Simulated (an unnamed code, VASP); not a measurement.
TaC2 in VASP and in the unnamed code

INCAR

```
PREC     = Accurate       # precision mode
ENCUT    = 600            # plane-wave cutoff, eV
EDIFF    = 1E-7           # SCF threshold, eV
ISMEAR   = 0              # smearing method
SIGMA    = 0.1            # smearing width, eV
LREAL    = False          # projectors in reciprocal space
LASPH    = True           # aspherical terms in the spheres
NELM     = 120            # most SCF steps
ALGO     = Normal         # electronic algorithm
ISIF     = 3              # what is computed and relaxed
LWAVE    = False          # write WAVECAR
LCHARG   = False          # write CHGCAR
GGA      = PE             # functional
IBRION   = 2              # ionic algorithm
NSW      = 90             # ionic steps
EDIFFG   = -0.04          # ionic threshold
GGA_COMPAT= False        
NELMIN   = 4
```

Contents of KPOINTS:

```
regular mesh
0
Gamma
  6 6 4
```

POSCAR

```
TaC2
1.0
    2.9805074300      0.0000000000      0.0000000000
   -1.4902537100      2.5811951500      0.0000000000
    0.0000000000      0.0000000000      5.0607912500
Ta C
1 2
Direct
    0.0000000000      0.0000000000      0.0000000000
    0.3333333300      0.6666666700      0.2552000000
    0.6666666700      0.3333333300      0.7448000000
```

Input for the unnamed code:

```yaml
crystal:
  lattice:
    - [2.98050743, 0.0, 0.0]
    - [-1.49025371, 2.58119515, 0.0]
    - [0.0, 0.0, 5.06079125]
  atoms:
    - { symbol: Ta, position: [0.0, 0.0, 0.0] }
    - { symbol: C, position: [0.33333333, 0.66666667, 0.2552] }
    - { symbol: C, position: [0.66666667, 0.33333333, 0.7448] }
basis:
  ecutwfc: 420
kpoints:
  mp_grid: { grid: [6, 6, 4] }
hamiltonian:
  xc: pbe
scf:
  occupations: { method: gaussian, width: 0.1 }
  lower_state_search: "off"
output:
  forces: true
  stress: true
  eigenvalues: true
relax:
  adjacent_minimum: "off"
  f_tol: 0.04
  max_steps: 70
  cell: { stress_tol: 0.4 }
```

Change from the starting cell: species swapped into the TiSe2 type (P-3m1, No. 164).

Alike in both runs: task relaxation of cell and atoms; functional PBE; k mesh 6 × 6 × 4; occupations gaussian, width 0.1 eV; no spin polarisation.

```csv
,VASP,unnamed code
version,VASP 6.6.1,unnamed code
potentials or method,"VASP PAW PBE potentials, release 64 (Ta_sv_GW, C), cutoff 600 eV","scalar-relativistic, plane waves, PAW"
valence electrons in the cell,21,21
```

VASP gave:

| Property | Result |
| --- | --- |
| gap on the k mesh at the Fermi level, each at its own relaxed structure (eV) | none |
| relaxed volume (Å³/atom) | 16.20 |
| relaxed cell length with the largest relative difference (Å) | 5.415 |

Problem. What did the unnamed code give for the same quantities?

Solution. gap on the k mesh at the Fermi level, each at its own relaxed structure (eV): none; relaxed volume (Å³/atom): 16.41; relaxed cell length with the largest relative difference (Å): 5.471.

A gap of «none» marks a metal or a gap that the smearing closes.

The k mesh is coarse, so the values compare programs but aren't converged. Neither program's run includes spin-orbit coupling. Noted on VASP's run: the volume moved by over 15 %.

Time and hardware:

- unnamed code: 9.6 s of wall time on 1 thread of an Intel Xeon Platinum 8488C (Sapphire Rapids), started by `dft run input.yaml --threads 1 --pin off --max-ram 2560MiB --backend cpu --events-out ev --progress --plain --runs-dir out`.

Each time is that of a single run on a host shared with other jobs, which can slow it. The unnamed code's time covers its whole relaxation, of 9 steps. The unnamed code was a development build. These times show the scale of the cost.
